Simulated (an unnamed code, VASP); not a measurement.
**CdSe: VASP beside the unnamed code**

Contents of POSCAR:

```
CdSe
1.0
    4.2984999142      0.0000000000      0.0000000000
   -2.1492499571      3.7226101239      0.0000000000
    0.0000000000      0.0000000000      6.8398200000
Cd Se
2 2
Direct
    0.6666666667      0.3333333333      0.0000000000
    0.3333333333      0.6666666667      0.5000000000
    0.6666666667      0.3333333333      0.3750000000
    0.3333333333      0.6666666667      0.8750000000
```

Contents of INCAR.step1:

```
SYSTEM = CdSe
PREC     = Accurate       ! precision mode
ENCUT    = 520            ! plane-wave cutoff, eV
ISMEAR   = 0              ! smearing method
SIGMA    = 0.05           ! smearing width, eV
LREAL    = .FALSE.        ! projectors in reciprocal space
LASPH    = .TRUE.         ! aspherical terms in the spheres
NELM     = 60             ! most SCF steps
NBANDS   = 26             ! bands
GGA      = PE             ! functional
ALGO     = Normal         ! electronic algorithm
EDIFF    = 1E-4           ! SCF threshold, eV
LWAVE    = .TRUE.         ! write WAVECAR
LCHARG   = .FALSE.        ! write CHGCAR
```

INCAR.step2

```
SYSTEM = CdSe
PREC     = Accurate       ! precision mode
ENCUT    = 520            ! plane-wave cutoff, eV
EDIFF    = 1E-6           ! SCF threshold, eV
ISMEAR   = 0              ! smearing method
SIGMA    = 0.05           ! smearing width, eV
LREAL    = .FALSE.        ! projectors in reciprocal space
LASPH    = .TRUE.         ! aspherical terms in the spheres
NELM     = 60             ! most SCF steps
ALGO     = Normal         ! electronic algorithm
ISIF     = 2              ! what is computed and relaxed
LWAVE    = .FALSE.        ! write WAVECAR
LCHARG   = .FALSE.        ! write CHGCAR
METAGGA  = R2SCAN         ! meta-GGA
LMIXTAU  = .TRUE.       
NBANDS   = 26             ! bands
ISTART   = 1
```

KPOINTS

```
Automatic mesh
0
G
  6 6 4
  0 0 0
```

Input for the unnamed code:

```yaml
crystal:
  lattice:
    - [4.2984999142, 0.0, 0.0]
    - [-2.1492499571, 3.7226101239, 0.0]
    - [0.0, 0.0, 6.83982]
  atoms:
    - { symbol: Cd, position: [0.6666666667, 0.3333333333, 0.0] }
    - { symbol: Cd, position: [0.3333333333, 0.6666666667, 0.5] }
    - { symbol: Se, position: [0.6666666667, 0.3333333333, 0.375] }
    - { symbol: Se, position: [0.3333333333, 0.6666666667, 0.875] }
basis:
  ecutwfc: 500
kpoints:
  mp_grid: { grid: [6, 6, 4] }
hamiltonian:
  xc: r2scan
scf:
  occupations: { method: gaussian, width: 0.05 }
output:
  forces: true
  stress: true
  eigenvalues: true
```

Change from the starting cell: strain +0.000 along x and y, -0.025 along z, atoms carried along.

Alike in both runs: task single point; functional r2SCAN; k mesh 6 × 6 × 4; occupations gaussian, width 0.05 eV; no spin polarisation.

```csv
,VASP,unnamed code
version,VASP 6.6.1,unnamed code
potentials or method,"VASP PAW PBE potentials, release 64 (Cd, Se)","scalar-relativistic, plane waves, PAW"
plane-wave cutoff (eV),520,500
valence electrons in the cell,36,72
```

The unnamed code gave:

```
gap on the k mesh at the Fermi level (eV)                     : 1.25
least direct gap on the mesh (eV)                             : 1.25
pressure (GPa)                                                : 3.2
traceless stress, the component that is largest in VASP (GPa) : 2.03
rms of the force components (eV/Å)                            : 0.158
```

Task: What did VASP give for the same quantities?

Result: gap on the k mesh at the Fermi level (eV): 1.24; least direct gap on the mesh (eV): 1.24; pressure (GPa): 3.5; traceless stress, the component that is largest in VASP (GPa): 2.08; rms of the force components (eV/Å): 0.162.

VASP's potentials were made for PBE, not for r2SCAN. Atom by atom the forces differ by 0.004 eV/Å (rms over components). The functional is the same, so the differences come from potentials, cutoffs and numerics. VASP's potentials hold 36 valence electrons a cell and the unnamed code's 72, so a difference there can come from the potentials and not from the codes.

Cost of the runs:

|  | VASP | unnamed code |
| --- | --- | --- |
| wall time | not given | 16 s |
| run on | 1 core | 1 thread |
| processor | Intel Xeon 8259CL | Arm Neoverse V2 |
| launch command | `mpirun -np 1 vasp_std > vasp.out` | `dft run input.yaml --threads 1 --pin off --max-ram 2560MiB --backend cpu --events-out ev --progress --plain --runs-dir out` |

Each time is that of a single run on a host shared with other jobs, which can slow it. A run may also have computed things that aren't shown. The unnamed code was a development build.
